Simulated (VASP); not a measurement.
AlNi, 2 atoms in the cell. Symmetry: Pm-3m, No. 221, cubic system. Conventional cell: a = 2.782 Å, b = 2.782 Å, c = 2.782 Å, α = 90.00°, β = 90.00°, γ = 90.00°. Within 3.2 Å of Al (site symmetry m-3m) lie 8 Ni at 2.41 Å and 6 Al at 2.78 Å. Ni (site symmetry m-3m) has 8 Al at 2.41 Å and 6 Ni at 2.78 Å within 3.2 Å. 

| Quantity | Value |
| --- | --- |
| Program | VASP 6.6.1 |
| Task | single point |
| Functional | PBEsol |
| Dispersion | D3(BJ) |
| Potentials or basis | VASP PAW PBE potentials, release 64 (Al, Ni) |
| Cutoff | 600 eV |
| k mesh | 10 × 10 × 10 |
| Occupations | methfessel-paxton, width 0.1 eV |
| Spin | collinear spin, ferromagnetic start |
| Starting moments | [0.0, 2.0] μB |
| Dipole correction | no |
| Further INCAR settings | ALGO = Normal; EDIFF = 1e-06; NBANDS = 18 |

Potentials or basis: VASP PAW PBE potentials, release 64 (Al, Ni).

Command:

```sh
$ cat potpaw_PBE.64/Al/POTCAR potpaw_PBE.64/Ni/POTCAR > POTCAR
$ mpirun -np 1 vasp_std > vasp.out
```

Hardware: 1 thread of Intel(R) Xeon(R) Processor (Emerald Rapids), with other jobs on the host.

Estimate the wall time of this run.

It took 43 s on 1 thread of Intel(R) Xeon(R) Processor (Emerald Rapids) (shared host), peak memory 0.18 GiB. Counts: scf iterations 14, k points 56.
